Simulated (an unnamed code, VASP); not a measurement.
Two plane-wave programs on CdSiAg2Te4

File INCAR:

```
SYSTEM = CdSiAg2Te4
PREC = Accurate ; ENCUT = 520
EDIFF = 1E-7 ; ISMEAR = 0
SIGMA = 0.01 ; LREAL = .FALSE.
LASPH = .TRUE. ; NELM = 100
ALGO = Normal ; ISIF = 2
LWAVE = .FALSE. ; LCHARG = .FALSE.
GGA = PE ; NBANDS = 41
```

The input KPOINTS:

```
regular mesh
0
G
  6 6 6
  0 0 0
```

The input POSCAR:

```
CdSiAg2Te4
1.0
   -3.2509728837      3.2509728837      6.3167155838
    3.2509728837     -3.2509728837      6.3167155838
    3.2509728837      3.2509728837     -6.3167155838
Ag Cd Si Te
2 1 1 4
Direct
    0.0000000000      0.0000000000      0.0000000000
    0.7500000000      0.2500000000      0.5000000000
    0.2500000000      0.7500000000      0.5000000000
    0.5000000000      0.5000000000      0.0000000000
    0.1469586647      0.6102277191      0.9909242763
    0.3897722809      0.3806965572      0.5367309456
    0.6193034428      0.1560343884      0.0090757237
    0.8439656116      0.8530413353      0.4632690544
```

Input for the unnamed code:

```yaml
crystal:
  lattice:
    - [-3.2509728837, 3.2509728837, 6.3167155838]
    - [3.2509728837, -3.2509728837, 6.3167155838]
    - [3.2509728837, 3.2509728837, -6.3167155838]
  atoms:
    - { symbol: Ag, position: [0.0, 0.0, 0.0] }
    - { symbol: Ag, position: [0.75, 0.25, 0.5] }
    - { symbol: Cd, position: [0.25, 0.75, 0.5] }
    - { symbol: Si, position: [0.5, 0.5, 0.0] }
    - { symbol: Te, position: [0.1469586647, 0.6102277191, 0.9909242763] }
    - { symbol: Te, position: [0.3897722809, 0.3806965572, 0.5367309456] }
    - { symbol: Te, position: [0.6193034428, 0.1560343884, 0.0090757237] }
    - { symbol: Te, position: [0.8439656116, 0.8530413353, 0.4632690544] }
kpoints:
  mp_grid: { grid: [6, 6, 6] }
hamiltonian:
  xc: pbe
scf:
  occupations: { method: fixed }
  n_extra_bands: 6
output:
  forces: true
  stress: true
  eigenvalues: true
```

Alike in both runs: task single point; functional PBE; k mesh 6 × 6 × 6; no spin polarisation.

|  | VASP | unnamed code |
| --- | --- | --- |
| version | VASP 6.6.1 | unnamed code |
| potentials or method | VASP PAW PBE potentials, release 64 (Ag, Cd, Si, Te) | plane waves, PAW |
| plane-wave cutoff (eV) | 520 | 420 |
| occupations | gaussian, width 0.01 eV | fixed |
| valence electrons in the cell | 62 | 126 |

The unnamed code gave:

| Property | Result |
| --- | --- |
| gap on the k mesh at the Fermi level (eV) | 0.39 |
| pressure (GPa) | -1.1 |
| rms of the force components (eV/Å) | 0.029 |

**Question.** What did VASP give for the same quantities?

**Answer.** gap on the k mesh at the Fermi level (eV): 0.39; pressure (GPa): -1.1; rms of the force components (eV/Å): 0.025.

Atom by atom the forces differ by 0.007 eV/Å (rms over components). VASP's potentials hold 62 valence electrons a cell and the unnamed code's 126, so a difference there can come from the potentials and not from the codes.

Neither program's run includes spin-orbit coupling.

How long it took:

|  | unnamed code | VASP |
| --- | --- | --- |
| wall time | 42 s | not given |
| run on | 2 threads | 1 core |
| processor | Arm Neoverse V1 | Intel Xeon Platinum 8488C (Sapphire Rapids) |
| launch command | `dft run input.yaml --threads 2 --pin off --max-ram 3686MiB --backend cpu --events-out ev --progress --plain --runs-dir out` | `mpirun -np 1 vasp_std > vasp.out` |

Each run was timed once on a shared host, so it is rough. A time includes anything else that the run computed. The unnamed code was a development build.
